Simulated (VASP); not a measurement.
Input of a VASP 6.6.1 run:

The input INCAR:

```
ALGO = Normal ; EDIFF = 1E-8
ENCUT = 600 ; GGA = CA
IBRION = 6 ; ISIF = 3
ISMEAR = 0 ; LASPH = True
LCHARG = False ; LREAL = False
LWAVE = False ; NBANDS = 11
NELM = 100 ; NFREE = 2
NSW = 1 ; POTIM = 0.015
PREC = Accurate ; SIGMA = 0.01
```

File KPOINTS:

```
k-points
0
Gamma
  12 12 12
```

Contents of POSCAR:

```
Si
1.0
    0.0000000000      2.6749058446      2.6749058446
    2.6749058446      0.0000000000      2.6749058446
    2.6749058446      2.6749058446      0.0000000000
Si
2
Direct
    0.5000000000      0.5000000000      0.5000000000
    0.7500000000      0.7500000000      0.7500000000
```

Potentials or basis: VASP PAW LDA potentials, release 64 (Si).

Command:

```sh
$ cat potpaw_LDA.64/Si/POTCAR > POTCAR
$ mpirun -np 1 vasp_std > vasp.out
```

Task: Predict the elastic constants C11, C12, C44.

Result: 174, 77, 78 GPa.

Task: Estimate the Voigt bulk modulus.

Result: 109 GPa.

Task: Predict the highest phonon frequency at Γ.

Result: 528 cm⁻¹.

Elastic tensor in Voigt notation (GPa, in the Cartesian axes of the cell as first typed):
```
174  77  77   0   0   0
 77 174  77   0   0   0
 77  77 174   0   0   0
  0   0   0  78   0   0
  0   0   0   0  78   0
  0   0   0   0   0  78
```

Note on the elastic constants: the cell is under a pressure of 3.1 GPa, the mean of the first three numbers on the first "in kB" line of OUTCAR. With IBRION = 6, VASP's tables follow a convention in which the nine constants of the upper-left block (C11, C12, …, C33) lack the cell's pressure, while stability, moduli and sound speeds follow from the slopes of stress against strain, which include it. So 3.1 GPa was added to those nine, and the others, such as C44, are unchanged. That makes C11 174 GPa in place of 171, and the Voigt bulk modulus 109 GPa in place of 106.

Caveat: the cell is under stress, which shifts elastic constants.

The LDA elastic-constant run behind this (2 atoms in its input) took 32 min (wall time) on one MPI rank of Intel Xeon 8259CL. The host was shared with other jobs, which can slow a run.
